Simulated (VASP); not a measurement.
# Si6Ge: single point with PBE

The system is Si6Ge.

```
Si Ge
1.0
     2.67653   -3.50839    0.00000
     2.67653    3.50839    0.00000
     0.00000    0.00000    6.81944
Si Ge
6 1
Direct
  0.68935 0.31065 0.10419
  0.31065 0.68935 0.10419
  0.72713 0.72713 0.59530
  0.27287 0.27287 0.59530
  0.23643 0.76357 0.76095
  0.76357 0.23643 0.76095
  0.00000 0.00000 0.29513
```

The cell was generated, and may not be a known phase.

| Property | Result |
| --- | --- |
| Program | VASP 6.6.1 |
| Task | single point |
| Functional | PBE |
| Potentials or basis | VASP PAW PBE potentials, release 64 (Si, Ge_d) |
| Cutoff | 500 eV |
| k mesh | 4 × 4 × 3 |
| Occupations | gaussian, width 0.2 eV |
| Spin | no spin polarisation |
| Dipole correction | no |
| Further INCAR settings | ALGO = Normal; EDIFF = 1e-06; NBANDS = 28 |

```yaml
Pressure: 0.1 GPa
Largest_force: 0.045 eV/Å
Band_gap_on_the_k_mesh: zero (bands 19 and 20 overlap by 2.68 eV)
```

Forces in eV/Å, atoms in the order of the input:
```
Si   0.000  0.004 -0.005
Si   0.000 -0.004 -0.005
Si  -0.023  0.000 -0.039
Si   0.023  0.000 -0.039
Si   0.000 -0.018  0.039
Si   0.000  0.018  0.039
Ge   0.000  0.000  0.008
```

Stress tensor (GPa, compression positive):
```
-0.29  0.00  0.00
 0.00  0.03  0.00
 0.00  0.00  0.41
```

Levels at points of the mesh, in eV from the Fermi level:
| k point | band 15 | band 16 | band 17 | band 18 | band 19 | band 20 | band 21 | band 22 | band 23 | band 24 |
| --- | --- | --- | --- | --- | --- | --- | --- | --- | --- | --- |
| (0.00, 0.00, 0.00) | -2.63 | -2.15 | -2.04 | -1.44 | -1.25 | -0.61 | 0.14 | 1.16 | 1.26 | 1.31 |
| (0.50, 0.00, 0.00) | -2.22 | -1.84 | -1.82 | -1.20 | -0.98 | 1.26 | 1.29 | 1.94 | 2.37 | 2.41 |
| (0.50, 0.50, 0.00) | -4.12 | -3.45 | -2.90 | 1.60 | 2.07 | 2.21 | 2.66 | 2.68 | 3.04 | 3.55 |

It took 36 s on 1 thread of Intel Xeon 8481C, with other jobs on the host, peak memory 0.23 GiB.

Caveat: the k points lie up to 0.37 Å⁻¹ apart, too coarse for converged energies and pressures of a metal.
